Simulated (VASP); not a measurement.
Crystal: V.

```xyz
2
Lattice="2.6941 0.0000 0.0000 -1.3470 2.3331 0.0000 0.0000 0.0000 4.3994" Properties=species:S:1:pos:R:3 pbc="T T T"
V     0.0000    1.5554    1.0999
V     1.3470    0.7777    3.2996
```

This isn't the form of V at room conditions, which is bcc.

```yaml
Program: VASP 6.6.1
Task: relaxation of cell and atoms
Functional: r2SCAN
Potentials_or_basis: VASP PAW PBE potentials, release 64 (V_sv)
Cutoff: 600 eV
k_mesh: 13 × 13 × 7
Occupations: fermi-dirac, width 0.1 eV
Spin: no spin polarisation
```

At the start: pressure -1.2 GPa; volume 13.83 Å³/atom.

Q: Where does the relaxation end?

A: Over 8 steps the energy falls by 39.3 meV/atom and the volume is 13.70 Å³/atom (-0.9 %); space group P6_3/mmc (No. 194, to 0.1 Å) before and after.

The path:
| step | energy change (eV) | largest force (eV/Å) | pressure (GPa) | volume (Å³) |
| --- | --- | --- | --- | --- |
| 1 | 0.0000 | 0.0000 | -1.22 | 27.65 |
| 2 | -0.0553 | 0.0000 | 1.48 | 27.21 |
| 3 | -0.0708 | 0.0000 | 3.79 | 26.87 |
| 4 | -0.0637 | 0.0000 | -4.19 | 28.09 |
| 5 | -0.0786 | 0.0000 | 0.19 | 27.38 |
| 6 | -0.0786 | 0.0000 | 0.32 | 27.36 |
| 7 | -0.0787 | 0.0000 | -0.08 | 27.42 |
| 8 | -0.0787 | 0.0000 | 0.03 | 27.40 |

Final structure:
```
V
1.0
     2.60354    0.00000    0.00000
    -1.30177    2.25473    0.00000
     0.00000    0.00000    4.66834
V
2
Direct
  0.33333 0.66667 0.25000
  0.66667 0.33333 0.75000
```

Caveat: the PAW data sets were made with another functional, which shifts forces and pressure a little.

Timing: the r2SCAN cell relaxation behind this (2 atoms in its input) took 45 min of wall time on one MPI rank of AMD EPYC 7571. Command: `mpirun -np 1 vasp_std > vasp.out`. The host was shared, so the time is rough.
